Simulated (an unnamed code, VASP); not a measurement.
## One calculation of InAs, two programs

```
In As
1.0
     0.01546    3.05867    3.02632
     3.05867    0.01546    3.02632
     3.07412    3.07412    0.00000
In As
1 1
Direct
  0.00086 0.00086 0.99914
  0.24914 0.24914 0.25086
```

Change from the starting cell: strained cell.

Alike in both runs: functional PBEsol; k mesh 10 × 10 × 10; occupations gaussian, width 0.1 eV; no spin polarisation.

The unnamed code relaxed the structure, and its values are those at the end. VASP's run is a single point on that final structure, the one shown.

|  | VASP | unnamed code |
| --- | --- | --- |
| version | VASP 6.6.1 | unnamed code |
| potentials or method | VASP PAW PBE potentials, release 64 (In_d, As) | scalar-relativistic, plane waves, PAW |
| plane-wave cutoff (eV) | 500 | 600 |
| valence electrons in the cell | 18 | 28 |

|  | VASP | unnamed code | unnamed code less VASP |
| --- | --- | --- | --- |
| gap on the k mesh at the Fermi level (eV) | none | none | - |
| pressure (GPa) | -0.1 | -0.2 | -0.09 |

VASP's potentials were made for PBE, not for PBEsol. A gap of «none» marks a metal or a gap that the smearing closes. The functional is the same, so the differences come from potentials, cutoffs and numerics. VASP's potentials hold 18 valence electrons a cell and the unnamed code's 28, so a difference there can come from the potentials and not from the codes. The unnamed code's warnings: stress scf threshold loose.

Run times:

- unnamed code: 12 s of wall time on 4 threads of an Intel Xeon Platinum 8488C (Sapphire Rapids), started by `dft run input.yaml --threads 4 --pin off --max-ram 8192MiB --backend cpu --events-out ev --progress --plain --runs-dir out`.

Each run was timed once on a shared host, so it is rough. The unnamed code's time covers its whole relaxation, of 3 steps. The unnamed code was a development build. These times show the scale of the cost.
